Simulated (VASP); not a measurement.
Wanted: the native input for a VASP 6.6.1 run.

* Task: single point
* Functional: PBE
* Potentials or basis: VASP PAW PBE potentials, release 64 (Ra_sv, Si)
* Cutoff: 400 eV
* k mesh: 8 × 8 × 8
* Occupations: gaussian, width 0.05 eV
* Spin: no spin polarisation
* Dipole correction: no
* k mesh for the DOS: 12 × 12 × 12
* Occupations for the DOS: tetrahedron
* Further INCAR settings: ALGO = Normal; EDIFF = 1e-06; NBANDS = 14

Crystal: RaSi.

```xyz
2
Lattice="4.1225 0.0000 0.0000 0.0000 4.1225 0.0000 0.0000 0.0000 4.1225" Properties=species:S:1:pos:R:3 pbc="T T T"
Ra    0.0000    0.0000    0.0000
Si    2.0612    2.0612    2.0612
```

The input as run:

POSCAR

```
RaSi
1.0
    4.1224972519      0.0000000000      0.0000000000
    0.0000000000      4.1224972519      0.0000000000
    0.0000000000      0.0000000000      4.1224972519
Ra Si
1 1
Direct
    0.0000000000      0.0000000000      0.0000000000
    0.5000000000      0.5000000000      0.5000000000
```

INCAR.step1

```
  PREC = Accurate
  ENCUT = 400
  EDIFF = 1E-6
  ISMEAR = 0
  SIGMA = 0.05
  LREAL = False
  LASPH = True
  NELM = 120
  ALGO = Normal
  ISIF = 2
  LWAVE = False
  LCHARG = True
  GGA = PE
  NBANDS = 14
  GGA_COMPAT = False
  NEDOS = 2001
  LORBIT = 11
```

KPOINTS.step1

```
Automatic mesh
0
Gamma
  8 8 8
```

INCAR.step2

```
  PREC = Accurate
  ENCUT = 400
  EDIFF = 1E-6
  ISMEAR = -5
  SIGMA = 0.05
  LREAL = False
  LASPH = True
  NELM = 120
  ALGO = Normal
  ISIF = 2
  LWAVE = False
  LCHARG = False
  GGA = PE
  LORBIT = 11
  NBANDS = 14
  NEDOS = 2001
  ICHARG = 11
  GGA_COMPAT = False
```

KPOINTS.step2

```
Automatic mesh
0
Gamma
  12 12 12
```

Potentials or basis: VASP PAW PBE potentials, release 64 (Ra_sv, Si).

The run is started by

```bash
$ cat potpaw_PBE.64/Ra_sv/POTCAR potpaw_PBE.64/Si/POTCAR > POTCAR
$ cp INCAR.step1 INCAR
$ cp KPOINTS.step1 KPOINTS
$ mpirun -np 1 vasp_std > vasp.out
$ cp INCAR.step2 INCAR
$ cp KPOINTS.step2 KPOINTS
$ mpirun -np 1 vasp_std > vasp.out
```

It gave:

```
Valence electrons inside the program's atomic spheres : Ra 7.52; Si 1.57
```

It took 83 s on 1 thread of Intel Xeon 8259CL, with other jobs on the host, peak memory 0.21 GiB.
